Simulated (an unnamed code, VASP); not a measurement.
**Two plane-wave programs on Pt**

The input POSCAR:

```
Pt
1.0
    0.0000000000      1.9609000000      1.9609000000
    1.9609000000      0.0000000000      1.9609000000
    1.9609000000      1.9609000000      0.0000000000
Pt
1
Direct
    0.0000000000      0.0000000000      0.0000000000
```

INCAR.step1

```
PREC = Accurate
ENCUT = 520
EDIFF = 1E-5
ISMEAR = -1
SIGMA = 0.05
LREAL = False
LASPH = True
NELM = 100
ALGO = Normal
ISIF = 2
LWAVE = True
LCHARG = False
GGA = PE
NBANDS = 11
```

File INCAR.step2:

```
PREC = Accurate
ENCUT = 520
EDIFF = 1E-6
ISMEAR = -1
SIGMA = 0.05
LREAL = False
LASPH = True
NELM = 100
ALGO = Normal
ISIF = 2
LWAVE = False
LCHARG = False
GGA = PE
LHFCALC = True
AEXX = 1.0
ALDAC = 0.0
AGGAC = 0.0
PRECFOCK = Normal
ISTART = 1
NBANDS = 11
```

Contents of KPOINTS:

```
Automatic mesh
0
Gamma
  6 6 6
```

Contents of input.yaml:

```yaml
crystal:
  lattice:
    - [0.0, 1.9609, 1.9609]
    - [1.9609, 0.0, 1.9609]
    - [1.9609, 1.9609, 0.0]
  atoms:
    - { symbol: Pt, position: [0.0, 0.0, 0.0] }
hamiltonian:
  xc: hf
  pseudopotentials: { kind: paw }
kpoints:
  mp_grid: { grid: [6, 6, 6] }
scf:
  occupations: { method: fermi_dirac, width: 0.05 }
output:
  forces: true
  stress: true
  eigenvalues: true
```

Alike in both runs: task single point; functional HF; k mesh 6 × 6 × 6; occupations fermi-dirac, width 0.05 eV; no spin polarisation.

|  | VASP | unnamed code |
| --- | --- | --- |
| version | VASP 6.6.1 | unnamed code |
| potentials or method | VASP PAW PBE potentials, release 64 (Pt) | unnamed-code PAW |
| plane-wave cutoff (eV) | 520 | 420 |
| valence electrons in the cell | 10 | 18 |

VASP gave:

```
gap on the k mesh at the Fermi level (eV) : none
pressure (GPa)                            : 8.7
```

**Question.** Estimate the unnamed code's values.

**Answer.** gap on the k mesh at the Fermi level (eV): none; pressure (GPa): 9.9.

VASP's potentials were made for PBE, not for HF. A gap of «none» marks a metal or a gap that the smearing closes. VASP's potentials hold 10 valence electrons a cell and the unnamed code's 18, so a difference there can come from the potentials and not from the codes.

The k mesh is coarse, so the values compare programs but aren't converged. Neither program's run includes spin-orbit coupling.

Cost of the runs:

|  | VASP | unnamed code |
| --- | --- | --- |
| wall time | not given | 14 s |
| run on | 1 core | 2 threads |
| processor | AMD EPYC 7R43 (Zen 3) | Arm Neoverse V1 |
| launch command | `mpirun -np 1 vasp_std > vasp.out` | `dft run input.yaml --threads 2 --pin off --max-ram 5632MiB --backend cpu --events-out ev --progress --plain --runs-dir out` |

Each time is that of a single run on a shared host, so it is rough. A time includes anything else that the run computed. The unnamed code was a development build.
